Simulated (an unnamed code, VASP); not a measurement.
# One calculation of BaF2, two programs

INCAR

```
SYSTEM = BaF2
PREC = Accurate
ENCUT = 1350
EDIFF = 1E-7
ISMEAR = 0
SIGMA = 0.02
LREAL = .False.
LASPH = .True.
NELM = 120
ALGO = Normal
ISIF = 3
LWAVE = .False.
LCHARG = .False.
GGA = PE
IVDW = 12
IBRION = 2
NSW = 70
EDIFFG = -0.005
GGA_COMPAT = .False.
NELMIN = 4
```

KPOINTS

```
regular mesh
0
Gamma
  6 6 6
  0 0 0
```

The input POSCAR:

```
BaF2
1.0
    0.0000000000      3.1230009549      3.1230009549
    3.1230009549      0.0000000000      3.1230009549
    3.1230009549      3.1230009549      0.0000000000
Ba F
1 2
Direct
    0.0000000000      0.0000000000      0.0000000000
    0.2500000000      0.2500000000      0.2500000000
    0.7500000000      0.7500000000      0.7500000000
```

Input for the unnamed code:

```yaml
crystal:
  lattice:
    - [0.0, 3.1230009549, 3.1230009549]
    - [3.1230009549, 0.0, 3.1230009549]
    - [3.1230009549, 3.1230009549, 0.0]
  atoms:
    - { symbol: Ba, position: [0.0, 0.0, 0.0] }
    - { symbol: F, position: [0.25, 0.25, 0.25] }
    - { symbol: F, position: [0.75, 0.75, 0.75] }
basis:
  ecutwfc: 420
kpoints:
  mp_grid: { grid: [6, 6, 6] }
hamiltonian:
  xc: pbe
  dispersion: d3bj
scf:
  occupations: { method: gaussian, width: 0.02 }
output:
  forces: true
  stress: true
  eigenvalues: true
  write_density: true
  write_potential: true
  elf: true
  volumetric_format: npy
relax:
  adjacent_minimum: "off"
  f_tol: 0.005
  max_steps: 50
  cell: { stress_tol: 0.05 }
```

Alike in both runs: task relaxation of cell and atoms; functional PBE; dispersion D3(BJ); k mesh 6 × 6 × 6; occupations gaussian, width 0.02 eV; no spin polarisation.

|  | VASP | unnamed code |
| --- | --- | --- |
| version | VASP 6.6.1 | unnamed code |
| potentials or method | VASP PAW PBE potentials, release 64 (Ba_sv, F_h) | scalar-relativistic, plane waves, PAW |
| plane-wave cutoff (eV) | 1350 | 420 |
| valence electrons in the cell | 24 | 24 |

```tsv
	VASP	unnamed code	unnamed code less VASP
gap on the k mesh at the Fermi level, each at its own relaxed structure (eV)	6.70	6.84	+0.137
relaxed volume (Å³/atom)	20.24	19.93	-0.315
relaxed length of the cell vector where the two differ most in proportion (Å)	4.412	4.389	-0.0230
```

Spin-orbit coupling is off throughout.

Cost of the runs:

|  | unnamed code | VASP |
| --- | --- | --- |
| wall time | 6.9 s | not given |
| run on | 1 thread | 1 core |
| processor | Arm Neoverse V2 | Intel Xeon Platinum 8488C (Sapphire Rapids) |
| launch command | `dft run input.yaml --threads 1 --pin off --max-ram 2560MiB --backend cpu --events-out ev --progress --plain --runs-dir out` | `mpirun -np 1 vasp_std > vasp.out` |

Each run was timed once on a shared host, so it is rough. The unnamed code's time covers its whole relaxation, of 6 steps. The unnamed code was a development build.
